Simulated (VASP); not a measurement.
A run of VASP 6.6.1 is set up as follows.

The input INCAR:

```
SYSTEM = CaF2
ALGO = Normal
EDIFF = 1E-6
ENCUT = 600
GGA = PE
GGA_COMPAT = .FALSE.
ISIF = 2
ISMEAR = 0
LASPH = .TRUE.
LCHARG = .FALSE.
LREAL = .FALSE.
LWAVE = .FALSE.
NBANDS = 19
NELM = 120
PREC = Accurate
SIGMA = 0.05
```

File KPOINTS:

```
k-points
0
G
  6 6 8
  0 0 0
```

POSCAR

```
CaF2
1.0
    3.7470998579      0.0000000000      0.0000000000
    0.0000000000      3.7470998579      0.0000000000
    0.0000000000      0.0000000000      3.1781318477
Ca F
1 2
Direct
    0.0000000000      0.0000000000      0.5000000000
    0.0000000000      0.5000000000      0.0000000000
    0.5000000000      0.0000000000      0.0000000000
```

Potentials or basis: VASP PAW PBE potentials, release 64 (Ca_sv, F).

Run with:

```sh
$ cat potpaw_PBE.64/Ca_sv/POTCAR potpaw_PBE.64/F/POTCAR > POTCAR
$ mpirun -np 1 vasp_std > vasp.out
```

Estimate the pressure.

-3.6 GPa.

Estimate the band gap on the k mesh.

4.93 eV, indirect (least direct gap 5.48 eV).

Stress tensor (GPa, compression positive):
```
-0.44  0.00  0.00
 0.00 -0.44  0.00
 0.00  0.00 -9.98
```

Caveat: the cell differs from its parent crystal (strain +0.0525 x Voigt [0, 0, 1, 0, 0, 0]). A k mesh can miss the band edges.

Cost: the PBE single point behind this (3 atoms in its input) took 51 s of wall time on one MPI rank of AMD EPYC 7R13. The host was shared with other jobs.
